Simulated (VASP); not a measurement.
ZrC3: single point with PBE

Crystal: ZrC3.

```
Zr C
1.0
     4.28591    0.00000    0.00000
    -2.14296    3.71171    0.00000
     0.00000    0.00000    5.85715
Zr C
2 6
Cartesian
  0.0000 2.4745 1.4643
  2.1430 1.2372 4.3929
  0.0000 0.0000 1.4643
  0.0000 0.0000 4.3929
  0.0000 2.4745 3.7381
  2.1430 1.2372 0.8096
  0.0000 2.4745 5.0476
  2.1430 1.2372 2.1190
```

```json
{
 "Program": "VASP 6.6.1",
 "Task": "single point",
 "Functional": "PBE",
 "Potentials or basis": "VASP PAW PBE potentials, release 64 (Zr_sv, C)",
 "Cutoff": "600 eV",
 "k mesh": "6 × 6 × 4",
 "Occupations": "gaussian, width 0.1 eV",
 "Spin": "no spin polarisation",
 "Dipole correction": "no",
 "Further INCAR settings": "ALGO = Normal; EDIFF = 1e-06; NBANDS = 34"
}
```

```yaml
Pressure: 0.2 GPa
Largest_force: 0.087 eV/Å
Band_gap_on_the_k_mesh: zero (bands 24 and 25 overlap by 1.50 eV)
```

Forces on the atoms (eV/Å):
```
Zr   0.000  0.000  0.000
Zr   0.000  0.000  0.000
C    0.000  0.000  0.000
C    0.000  0.000  0.000
C    0.000  0.000 -0.087
C    0.000  0.000 -0.087
C    0.000  0.000  0.087
C    0.000  0.000  0.087
```

Stress tensor (GPa, compression positive):
```
0.19 0.00 0.00
0.00 0.19 0.00
0.00 0.00 0.33
```

Levels at points of the mesh, in eV from the Fermi level:
```csv
k point,band 21,band 22,band 23,band 24,band 25,band 26,band 27,band 28
"(0.00, 0.00, 0.00)",-0.88,-0.88,-0.37,0.43,0.43,0.85,0.85,2.41
"(0.50, 0.00, 0.00)",-2.39,-1.71,-0.67,-0.19,0.48,0.80,1.63,2.66
"(0.00, 0.00, 0.50)",-0.07,-0.07,-0.07,-0.07,0.80,0.80,2.10,2.10
"(0.50, 0.00, 0.50)",-0.61,-0.61,-0.46,-0.46,0.73,0.73,0.86,0.86
```

It took 2.8 min on 1 thread of Intel Xeon 8259CL, on a shared host, peak memory 0.26 GiB.
